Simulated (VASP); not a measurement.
# In2Se3 in VASP: single point with PBEsol

Aim: the single point of In2Se3 with PBEsol.

Program: VASP 6.6.1. These are calculated values, not measurements. Logs are shortened: lines on timing, memory, paths and dates and some standing lists are left out, and cuts for length are marked.

### 1 The cell of the first run

The cell holds a sheet with vacuum, 5 atoms: a = 3.977 Å, b = 3.977 Å, c = 22.749 Å, α = 90.00°, β = 90.00°, γ = 120.00°.

### 2 Single point, PBEsol

Contents of INCAR:

```
SYSTEM = In2Se3
PREC     = Accurate       ! precision mode
ENCUT    = 400            ! plane-wave cutoff, eV
EDIFF    = 1E-6           ! SCF threshold, eV
ISMEAR   = 0              ! smearing method
SIGMA    = 0.03           ! smearing width, eV
LREAL    = .FALSE.        ! projectors in reciprocal space
LASPH    = .TRUE.         ! aspherical terms in the spheres
NELM     = 120            ! most SCF steps
ALGO     = Normal         ! electronic algorithm
ISIF     = 2              ! what is computed and relaxed
LWAVE    = .FALSE.        ! write WAVECAR
LCHARG   = .FALSE.        ! write CHGCAR
LDIPOL   = .TRUE.       
IDIPOL   = 3            
DIPOL    = 0.5 0.5 0.503
GGA      = PS             ! functional
NBANDS   = 30             ! bands
GGA_COMPAT= .FALSE.      
NELMDL   = -8
```

Contents of KPOINTS:

```
regular mesh
0
G
  12 12 1
  0 0 0
```

Contents of POSCAR:

```
In2Se3
1.0
    3.9772942053      0.0000000000      0.0000000000
   -1.9886471027      3.4444378201      0.0000000000
    0.0000000000      0.0000000000     22.7486027699
Se In
3 2
Direct
    0.3333333333      0.6666666667      0.3516699501
    0.6666666667      0.3333333333      0.5171581421
    0.3333333333      0.6666666667      0.6483300499
    0.6666666667      0.3333333333      0.4072533713
    0.0000000000      0.0000000000      0.5897913482
```

Potentials or basis: VASP PAW PBE potentials, release 64 (Se, In_d).

Run with:

```sh
$ cat potpaw_PBE.64/Se/POTCAR potpaw_PBE.64/In_d/POTCAR > POTCAR
$ mpirun -np 1 vasp_std > vasp.out
```

OUTCAR:

```text
SYSTEM = In2Se3
   PREC = Accurate
   ENCUT = 400
   EDIFF = 1E-6
   ISMEAR = 0
   LREAL = .FALSE.
   LASPH = .TRUE.
   NELM = 120
   ISIF = 2
   GGA = PS
   NELMDL = -8

 ion  position               nearest neighbor table
   1  0.333  0.667  0.352-   4 2.62   4 2.62   4 2.62
   2  0.667  0.333  0.517-   4 2.50   5 2.83   5 2.83   5 2.83
   3  0.333  0.667  0.648-   5 2.65   5 2.65   5 2.65
   4  0.667  0.333  0.407-   2 2.50   1 2.62   1 2.62   1 2.62
   5  0.000  0.000  0.590-   3 2.65   3 2.65   3 2.65   2 2.83   2 2.83   2 2.83

  LATTYP: Found a hexagonal cell.
 ALAT       =     3.9772942053
 C/A-ratio  =     5.7196178094

  Lattice vectors:

 A1 = (   3.9772942053,   0.0000000000,   0.0000000000)
 A2 = (  -1.9886471027,   3.4444378201,   0.0000000000)
 A3 = (   0.0000000000,   0.0000000000,  22.7486027699)

Analysis of symmetry for initial positions (statically):
=====================================================================
 Subroutine PRICEL returns:
 Original cell was already a primitive cell.

 Routine SETGRP: Setting up the symmetry group for a
 hexagonal supercell.

 Subroutine GETGRP returns: Found  6 space group operations
 (whereof  6 operations were pure point group operations)
 out of a pool of 24 trial point group operations.

The static configuration has the point symmetry C_3v.

Analysis of symmetry for dynamics (positions and initial velocities):
=====================================================================
 Subroutine PRICEL returns:
 Original cell was already a primitive cell.

 Routine SETGRP: Setting up the symmetry group for a
 hexagonal supercell.

 Subroutine GETGRP returns: Found  6 space group operations
 (whereof  6 operations were pure point group operations)
 out of a pool of 24 trial point group operations.

The dynamic configuration has the point symmetry C_3v.

 Subroutine INISYM returns: Found  6 space group operations
 (whereof  6 operations are pure point group operations),
 and found     1 'primitive' translations

----------------------------------------------------------------------------------------

                                     Primitive cell

  volume of cell :     311.6455

  direct lattice vectors                    reciprocal lattice vectors
     3.977294205  0.000000000  0.000000000     0.251427214  0.145161570  0.000000000
    -1.988647103  3.444437820  0.000000000     0.000000000  0.290323139  0.000000000
     0.000000000  0.000000000 22.748602770     0.000000000  0.000000000  0.043958744

  length of vectors
     3.977294205  3.977294205 22.748602770     0.290323139  0.290323139  0.043958744

  position of ions in fractional coordinates (direct lattice)
     0.333333333  0.666666667  0.351669950
     0.666666667  0.333333333  0.517158142
     0.333333333  0.666666667  0.648330050
     0.666666667  0.333333333  0.407253371
     0.000000000  0.000000000  0.589791348

  ion indices of the primitive-cell ions
   primitive index   ion index
                 1           1
                 2           2
                 3           3
                 4           4
                 5           5

----------------------------------------------------------------------------------------

 KPOINTS: regular mesh

Automatic generation of k-mesh.
 Grid dimensions read from file:
 generate k-points for:   12   12    1

 Generating k-lattice:

  Cartesian coordinates                     Fractional coordinates (reciprocal lattice)
     0.020952268  0.012096797  0.000000000     0.083333333  0.000000000  0.000000000
     0.000000000  0.024193595  0.000000000     0.000000000  0.083333333  0.000000000
     0.000000000  0.000000000  0.043958744     0.000000000  0.000000000  1.000000000

  Length of vectors
     0.024193595  0.024193595  0.043958744

  Shift w.r.t. Gamma in fractional coordinates (k-lattice)
     0.000000000  0.000000000  0.000000000

 Subroutine IBZKPT returns following result:
 ===========================================

 Found     19 irreducible k-points:

 Following reciprocal coordinates:
            Coordinates               Weight
  0.000000  0.000000  0.000000      1.000000
  0.083333 -0.000000  0.000000      6.000000
  0.166667 -0.000000  0.000000      6.000000
  0.250000 -0.000000  0.000000      6.000000
  0.333333 -0.000000  0.000000      6.000000
  0.416667 -0.000000  0.000000      6.000000
[... 11 lines left out ...]
  0.333333  0.250000  0.000000     12.000000
  0.333333  0.333333  0.000000      2.000000
   k-points           NKPTS =     19   k-points in BZ     NKDIM =     19   number of bands    NBANDS=     30
   number of dos      NEDOS =    301   number of ions     NIONS =      5
   total plane-waves  NPLWV = 117600
   dimension x,y,z NGX =    28 NGY =   28 NGZ =  150
   dimension x,y,z NGXF=    56 NGYF=   56 NGZF=  300
   ions per type =               3   2
   NGX,Y,Z   is equivalent  to a cutoff of  11.70, 11.70, 10.96 a.u.
   NGXF,Y,Z  is equivalent  to a cutoff of  23.41, 23.41, 21.92 a.u.
 SYSTEM =  In2Se3
   PREC   = accura    normal or accurate (medium, high low for compatibility)
   ISTART =      0    job   : 0-new  1-cont  2-samecut
   ICHARG =      2    charge: 1-file 2-atom 10-const
   ISPIN  =      1    spin polarized calculation?
   LNONCOLLINEAR =      F non collinear calculations
   LSORBIT =      F    spin-orbit coupling
   LASPH  =      T    aspherical Exc in radial PAW
   ENCUT  =  400.0 eV  29.40 Ry    5.42 a.u.   6.49  6.49 37.10*2*pi/ulx,y,z
   NELM   =    120;   NELMIN=  2; NELMDL= -8     # of ELM steps
   EDIFF  = 0.1E-05   stopping-criterion for ELM
   LREAL  =      F    real-space projection
   EDIFFG = 0.1E-04   stopping-criterion for IOM
   NSW    =      0    number of steps for IOM
   IBRION =     -1    ionic relax: 0-MD 1-quasi-New 2-CG
   NFREE  =      0    steps in history (QN), initial steepest desc. (CG)
   ISIF   =      2    stress and relaxation
   ISYM   =      2    0-nonsym 1-usesym 2-fastsym
   POTIM  = 0.5000    time-step for ionic-motion
   TEBEG  =    0.0;   TEEND  =   0.0 temperature during run
   PSTRESS=    0.0 pullay stress
   NELECT =      44.0000    total number of electrons
   NUPDOWN=      -1.0000    fix difference up-down
   EMIN   =  10.00;   EMAX   =-10.00  energy-range for DOS
   EFERMI =   0.00;   METHOD = LEGACY
   ISMEAR =     0;   SIGMA  =   0.03  broadening in eV -4-tet -1-fermi 0-gaus
   EFERMI_NEDOS =   21; number of points for ismear=-14 and -15
   IALGO  =     38    algorithm
   IMIX   =      4    mixing-type and parameters
     AMIX     =   0.40;   BMIX     =  1.00
     AMIX_MAG =   1.60;   BMIX_MAG =  1.00
  volume/ion in A,a.u.               =      62.33       420.62
  Fermi-wavevector in a.u.,A,eV,Ry     =   0.852456  1.610909  9.887105  0.726682
  Thomas-Fermi vector in A             =   1.968747
   LORBIT       =      0    0 simple, 1 ext, 2 COOP (PROOUT), +10 PAW based schemes
   GGA     = PS    functional components
   LHFCALC =     F    Hartree Fock is set to
   AEXX    =    0.0000 exact exchange contribution
   IVDW    =     0    specifies the selected vdW correction
   LEPSILON=     F    determine dielectric tensor
   LRPA    =     F    only Hartree local field effects (RPA)
 non-spin polarized calculation
 Gauss-broadening in eV      SIGMA  =   0.03
  energy-cutoff  :      400.00
  volume of cell :      311.65
 maximum number of plane-waves:      5727
 NGX is ok and might be reduce to    28
   NGX = 13   NGY = 13   NGZ = 75

 number of electron      44.0000015 magnetization

 dipolmoment           0.000000      0.000000      0.096659 electrons x Angstroem

 Free energy of the ion-electron system (eV)
  ---------------------------------------------------
  ext. energy  EPLUGINS =         0.00000000
  ---------------------------------------------------
  free energy    TOTEN  =       -19.87186749 eV

  energy without entropy =      -19.87186749  energy(sigma->0) =      -19.87186749

 E-fermi :  -1.3749     XC(G=0):  -4.4472

 val. band max:       -1.5757026188   @ k =   0.1667  -0.0000   0.0000
 cond. band min:      -0.7293350326   @ k =   0.0000   0.0000   0.0000
 fundamental gap:      0.8463675863
 Fermi energy:        -1.3748554547

 k-point     1 :       0.0000    0.0000    0.0000
  band No.  band energies     occupation
      1     -16.4277      2.00000
      2     -16.2498      2.00000
      3     -16.2498      2.00000
      4     -16.1252      2.00000
      5     -16.1252      2.00000
      6     -15.3637      2.00000
[... 22 lines left out ...]
     29       3.4425      0.00000
     30       4.1854      0.00000

 k-point     2 :       0.0833   -0.0000    0.0000
  band No.  band energies     occupation
      1     -16.4297      2.00000
      2     -16.2773      2.00000
      3     -16.2451      2.00000
      4     -16.1317      2.00000
      5     -16.1249      2.00000
      6     -15.4009      2.00000
[... 22 lines left out ...]
     29       3.4572      0.00000
     30       4.0660      0.00000

 k-point     3 :       0.1667   -0.0000    0.0000
  band No.  band energies     occupation
      1     -16.4476      2.00000
      2     -16.3286      2.00000
      3     -16.2330      2.00000
      4     -16.1422      2.00000
      5     -16.1232      2.00000
      6     -15.4813      2.00000
[... 22 lines left out ...]
     29       3.6751      0.00000
     30       4.2991      0.00000

 k-point     4 :       0.2500   -0.0000    0.0000
  band No.  band energies     occupation
      1     -16.5001      2.00000
      2     -16.3502      2.00000
      3     -16.2188      2.00000
      4     -16.1516      2.00000
      5     -16.1187      2.00000
      6     -15.5751      2.00000
[... 451 lines left out ...]
     29       5.2086      0.00000
     30       5.3654      0.00000

 k-point    18 :       0.3333    0.2500    0.0000
  band No.  band energies     occupation
      1     -16.6169      2.00000
      2     -16.3419      2.00000
      3     -16.2148      2.00000
      4     -16.1458      2.00000
      5     -16.1203      2.00000
      6     -15.6536      2.00000
[... 22 lines left out ...]
     29       5.3087      0.00000
     30       5.6830      0.00000

 k-point    19 :       0.3333    0.3333    0.0000
  band No.  band energies     occupation
      1     -16.6208      2.00000
      2     -16.3407      2.00000
      3     -16.2170      2.00000
      4     -16.1352      2.00000
      5     -16.1306      2.00000
      6     -15.6337      2.00000
[... 22 lines left out ...]
     29       5.8017      0.00000
     30       5.8031      0.00000

------------------------ aborting loop because EDIFF is reached ----------------------------------------

 vacuum level on the upper side and lower side of the slab       (xc-potential included)         0.500        -0.759

  FORCE on cell =-STRESS in cart. coord.  units (eV):
  Direction    XX          YY          ZZ          XY          YZ          ZX
  --------------------------------------------------------------------------------------
  -------------------------------------------------------------------------------------
  Total        1.2144173      1.2144173      0.7489972     -0.0000000      0.0000000     -0.0000000
  in kB        6.2433505      6.2433505      3.8506141     -0.0000000      0.0000000     -0.0000000
  external PRESSURE =       5.4457717 kB  Pullay stress =       0.0000000 kB

 VOLUME and BASIS-vectors are now :
 -----------------------------------------------------------------------------
  energy-cutoff  :      400.00
  volume of cell :      311.65
      direct lattice vectors                 reciprocal lattice vectors
     3.977294205  0.000000000  0.000000000     0.251427214  0.145161570  0.000000000
    -1.988647103  3.444437820  0.000000000     0.000000000  0.290323139  0.000000000
     0.000000000  0.000000000 22.748602770     0.000000000  0.000000000  0.043958744

 POSITION                                       TOTAL-FORCE (eV/Angst)
 -----------------------------------------------------------------------------------
     -0.00000      2.29629      8.00000         0.000000     -0.000000     -0.092300
      1.98865      1.14815     11.76463        -0.000000     -0.000000      0.007573
     -0.00000      2.29629     14.74860         0.000000     -0.000000      0.079393
      1.98865      1.14815      9.26445        -0.000000      0.000000     -0.051705
      0.00000      0.00000     13.41693        -0.000000     -0.000000      0.057039
 -----------------------------------------------------------------------------------
    total drift:                               -0.000000      0.000000     -0.000247

  FREE ENERGIE OF THE ION-ELECTRON SYSTEM (eV)
  ---------------------------------------------------
  free  energy   TOTEN  =       -19.8718674926 eV

  energy  without entropy=      -19.8718674926  energy(sigma->0) =      -19.87186749

 vacuum level on the upper side and lower side of the slab         4.638         3.338
```

Wall time 5.3 min (1 thread of Intel Xeon (Emerald Rapids), shared host); peak memory 0.4 GiB.

Results:

```yaml
Free_energy: -19.8719 eV
Largest_force: 0.092 eV/Å
Band_gap_on_the_k_mesh: 0.85 eV (least direct gap 0.90 eV)
```

Forces on the atoms (eV/Å):
```
Se   0.000  0.000 -0.092
Se   0.000  0.000  0.008
Se   0.000  0.000  0.079
In   0.000  0.000 -0.052
In   0.000  0.000  0.057
```

Caveat: the PAW data sets were made with another functional, which shifts forces and pressure a little; spin-orbit coupling is left out, which moves the levels of the heavy elements.
